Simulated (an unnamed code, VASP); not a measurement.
## One calculation of CoO, two programs

INCAR

```
SYSTEM = CoO
ALGO     = Normal         ! electronic algorithm
EDIFF    = 1E-7           ! SCF threshold, eV
ENCUT    = 520            ! plane-wave cutoff, eV
GGA      = PE             ! functional
ISIF     = 2              ! what is computed and relaxed
ISMEAR   = -1             ! smearing method
ISPIN    = 2              ! spin polarisation
LASPH    = .True.         ! aspherical terms in the spheres
LCHARG   = .False.        ! write CHGCAR
LMAXMIX  = 4              ! l up to which the mixer works
LORBIT   = 11             ! projections on sites
LREAL    = .False.        ! projectors in reciprocal space
LWAVE    = .False.        ! write WAVECAR
MAGMOM   = 2.5 0          ! initial moments
NBANDS   = 18             ! bands
NELM     = 150            ! most SCF steps
NUPDOWN  = 2.5            ! fixed moment
PREC     = Accurate       ! precision mode
SIGMA    = 0.05           ! smearing width, eV
```

KPOINTS

```
k-points
0
Gamma
  10 10 10
  0 0 0
```

Contents of POSCAR:

```
CoO
1.0
   -1.5080000000      1.5080000000      2.1072475377
    1.5080000000     -1.5080000000      2.1072475377
    1.5080000000      1.5080000000     -2.1072475377
Co O
1 1
Direct
    0.0000000000      0.0000000000      0.0000000000
    0.5000000000      0.5000000000      0.0000000000
```

The input input.yaml:

```yaml
crystal:
  lattice:
    - [-1.508, 1.508, 2.1072475377]
    - [1.508, -1.508, 2.1072475377]
    - [1.508, 1.508, -2.1072475377]
  atoms:
    - { symbol: Co, position: [0.0, 0.0, 0.0], spin: 2.5 }
    - { symbol: O, position: [0.5, 0.5, 0.0] }
hamiltonian:
  xc: pbe
  pseudopotentials: { kind: paw }
magnetization:
  spin_polarized: true
  initial_magnetization: 2.5
  spin_locking: { lock_magnetization: hard }
kpoints:
  mp_grid: { grid: [10, 10, 10] }
scf:
  occupations: { method: fermi_dirac, width: 0.05 }
  lower_state_search: "off"
output:
  forces: true
  stress: true
  eigenvalues: true
```

Alike in both runs: task single point; functional PBE; k mesh 10 × 10 × 10; occupations fermi-dirac, width 0.05 eV; collinear spin; fixed moment 2.5 μB.

|  | VASP | unnamed code |
| --- | --- | --- |
| version | VASP 6.6.1 | unnamed code |
| potentials or method | VASP PAW PBE potentials, release 64 (Co, O) | unnamed-code PAW |
| plane-wave cutoff (eV) | 520 | 420 |
| valence electrons in the cell | 15 | 23 |

The unnamed code gave:

* pressure (GPa): -3.7
* traceless stress, the component that is largest in VASP (GPa): 0.06
* net moment per atom (μB): 1.25
* size of the moment on the site where the two differ most (μB): 2.19

**Question.** Which values does VASP return?

**Answer.** Pressure (GPa): -3.9; traceless stress, the component that is largest in VASP (GPa): 0.10; net moment per atom (μB): 1.25; size of the moment on the site where the two differ most (μB): 2.27.

Site moments also hang on the region over which each program counts them. VASP's potentials hold 15 valence electrons a cell and the unnamed code's 23, so a difference there can come from the potentials and not from the codes.

Time and hardware:

|  | VASP | unnamed code |
| --- | --- | --- |
| wall time | not given | 3.6 s |
| run on | 1 core | 2 threads |
| processor | Intel Xeon Platinum 8488C (Sapphire Rapids) | Arm Neoverse V1 |
| launch command | `mpirun -np 1 vasp_std > vasp.out` | `dft run input.yaml --threads 2 --pin off --max-ram 5632MiB --backend cpu --events-out ev --progress --plain --runs-dir out` |

Each run was timed once on a shared host, so it is rough. A time includes anything else that the run computed. The unnamed code was a development build.
